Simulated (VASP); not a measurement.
Wanted: the native input for a VASP 6.6.1 run.

* Task: single point
* Functional: PBEsol
* Potentials or basis: VASP PAW PBE potentials, release 64 (Sc_sv, Al)
* Cutoff: 520 eV
* k mesh: 12 × 12 × 8
* Occupations: gaussian, width 0.15 eV
* Spin: no spin polarisation
* Dipole correction: no
* Further INCAR settings: ALGO = Fast; EDIFF = 1e-06; NBANDS = 34

The structure of Sc2Al lies in POSCAR:

```
Sc2Al
1.0
    5.0934439209      0.0000000000      0.0000000000
   -2.5467219604      4.4110518282      0.0000000000
    0.0000000000      0.0000000000      6.2375876032
Sc Al
4 2
Direct
    0.0000000000      0.0000000000      0.0000000000
    0.0000000000      0.0000000000      0.5000000000
    0.3333333333      0.6666666667      0.7500000000
    0.6666666667      0.3333333333      0.2500000000
    0.3333333333      0.6666666667      0.2500000000
    0.6666666667      0.3333333333      0.7500000000
```

This cell differs from its parent crystal: strain +0.050 along x and y, +0.025 along z.

One way to write it, as run:

INCAR

```
PREC = Accurate
ENCUT = 520
EDIFF = 1E-6
ISMEAR = 0
SIGMA = 0.15
LREAL = F
LASPH = T
NELM = 80
ALGO = Fast
ISIF = 2
LWAVE = F
LCHARG = F
GGA = PS
NBANDS = 34
```

KPOINTS

```
regular mesh
0
Gamma
  12 12 8
```

Potentials or basis: VASP PAW PBE potentials, release 64 (Sc_sv, Al).

Command:

```bash
$ cat potpaw_PBE.64/Sc_sv/POTCAR potpaw_PBE.64/Al/POTCAR > POTCAR
$ mpirun -np 1 vasp_std > vasp.out
```

Results of the run:

```json
{
  "Pressure": "-7.2 GPa",
  "Band gap on the k mesh": "zero (bands 25 and 26 overlap by 0.60 eV)"
}
```

Caveat: the cell differs from its parent crystal (strain +0.050 along x and y, +0.025 along z); the cell stands under tension; the PAW data sets were made with another functional, which shifts forces and pressure a little.

It took 7.2 min on 1 thread of AMD EPYC 9R45 96-Core Processor (Zen 5), on a shared host, peak memory 0.48 GiB.
